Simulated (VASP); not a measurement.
The system is La2ZrO4.

```
La Zr O
1.0
     3.15410    0.00000    0.00000
    -1.57705    2.73153    0.00000
     0.00000    0.00000   11.61645
La Zr O
2 1 4
Direct
  0.00000 0.00000 0.26068
  0.00000 0.00000 0.73932
  0.00000 0.00000 0.50000
  0.33333 0.66667 0.86488
  0.66667 0.33333 0.13512
  0.66667 0.33333 0.38703
  0.33333 0.66667 0.61297
```

The cell was generated, and may not be a known phase.

- Program: VASP 6.6.1
- Task: relaxation of cell and atoms
- Functional: PBE
- Potentials or basis: VASP PAW PBE potentials, release 64 (La, Zr_sv, O)
- Cutoff: 600 eV
- k mesh: 4 × 4 × 1
- Occupations: gaussian, width 0.15 eV
- Spin: no spin polarisation

At the start: pressure 31.5 GPa; volume 14.30 Å³/atom.

Problem. How do energy, volume and symmetry change on relaxing?

Solution. Over 13 steps the energy falls by 825.1 meV/atom and the volume is 18.21 Å³/atom (+27.3 %); space group P-3m1 (No. 164, to 0.1 Å) before and after.

The path:
```tsv
step	energy change (eV)	largest force (eV/Å)	pressure (GPa)	volume (Å³)
1	0.0000	9.0489	31.46	100.08
2	-4.7693	0.7873	-9.26	146.46
3	-5.2581	1.3240	-4.49	131.18
4	-5.2588	1.3536	-4.21	130.50
5	-5.6136	0.7619	3.26	124.29
6	-5.6152	0.6738	2.71	124.70
7	-5.7346	0.4961	-0.38	127.26
8	-5.7390	0.4770	0.04	126.88
9	-5.7588	0.3165	-0.10	127.18
10	-5.7745	0.1023	-0.28	127.75
11	-5.7746	0.1039	-0.29	127.80
12	-5.7744	0.0866	0.59	127.07
13	-5.7755	0.0295	0.12	127.45
```

Final structure:
```yaml
crystal:
  lattice:
    - [3.56421, 0.00000, 0.00000]
    - [-1.78210, 3.08669, 0.00000]
    - [0.00000, 0.00000, 11.58471]
  atoms:
    - { symbol: La, position: [0.00000, 0.00000, 0.22926] }
    - { symbol: La, position: [0.00000, 0.00000, 0.77074] }
    - { symbol: Zr, position: [0.00000, 0.00000, 0.50000] }
    - { symbol: O, position: [0.33333, 0.66667, 0.85123] }
    - { symbol: O, position: [0.66667, 0.33333, 0.14877] }
    - { symbol: O, position: [0.66667, 0.33333, 0.40561] }
    - { symbol: O, position: [0.33333, 0.66667, 0.59439] }
```

Caveat: the k points lie up to 0.54 Å⁻¹ apart in the final cell; the volume moved by over 15 % at a fixed basis, so the end points are rough.

The PBE cell relaxation behind this (7 atoms in its input) needed 11 min of wall time on one MPI rank of Intel Xeon 8481C. Launch command: `mpirun -np 1 vasp_std > vasp.out`. The host was shared with other jobs, which can slow a run.
